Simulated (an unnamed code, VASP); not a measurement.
Two plane-wave programs on B2Ru3

```
CELL_PARAMETERS angstrom
5.09790 0.00000 0.00000
0.00000 5.09790 0.00000
0.00000 0.00000 5.09790
ATOMIC_POSITIONS crystal
B 0.25000 0.25000 0.25000
B 0.25000 0.75000 0.75000
B 0.75000 0.75000 0.25000
B 0.75000 0.25000 0.75000
Ru 0.00000 0.50000 0.50000
Ru 0.00000 0.50000 0.00000
Ru 0.50000 0.00000 0.50000
Ru 0.00000 0.00000 0.50000
Ru 0.50000 0.00000 0.00000
Ru 0.50000 0.50000 0.00000
```

Change from the starting cell: species swapped into the Mg3As2 type (Pn-3m, No. 224).

Alike in both runs: task relaxation of cell and atoms; functional PBE; k mesh 8 × 8 × 8; occupations gaussian, width 0.1 eV; no spin polarisation.

|  | VASP | unnamed code |
| --- | --- | --- |
| version | VASP 6.6.1 | unnamed code |
| potentials or method | VASP PAW PBE potentials, release 64 (B, Ru_pv) | scalar-relativistic, plane waves, PAW |
| plane-wave cutoff (eV) | 600 | 420 |
| valence electrons in the cell | 96 | 108 |

|  | VASP | unnamed code | unnamed code less VASP |
| --- | --- | --- | --- |
| gap on the k mesh at the Fermi level, each at its own relaxed structure (eV) | none | none | - |
| relaxed volume (Å³/atom) | 13.26 | 13.27 | +0.005 |
| relaxed length of the cell vector where the two differ most in proportion (Å) | 5.100 | 5.100 | +0.0006 |

A gap of «none» marks a metal or a gap that the smearing closes. VASP's potentials hold 96 valence electrons a cell and the unnamed code's 108, so a difference there can come from the potentials and not from the codes.

Cost of the runs:

- unnamed code: 122 s of wall time on 1 thread of an Intel Xeon at 2.5 GHz (Skylake/Cascade Lake), started by `dft run input.yaml --threads 1 --pin off --max-ram 2560MiB --backend cpu --events-out ev --progress --plain --runs-dir out`.

Each run was timed once on a host shared with other jobs, which can slow it. The unnamed code's time covers its whole relaxation, of 3 steps. The unnamed code was a development build. These times show the scale of the cost.
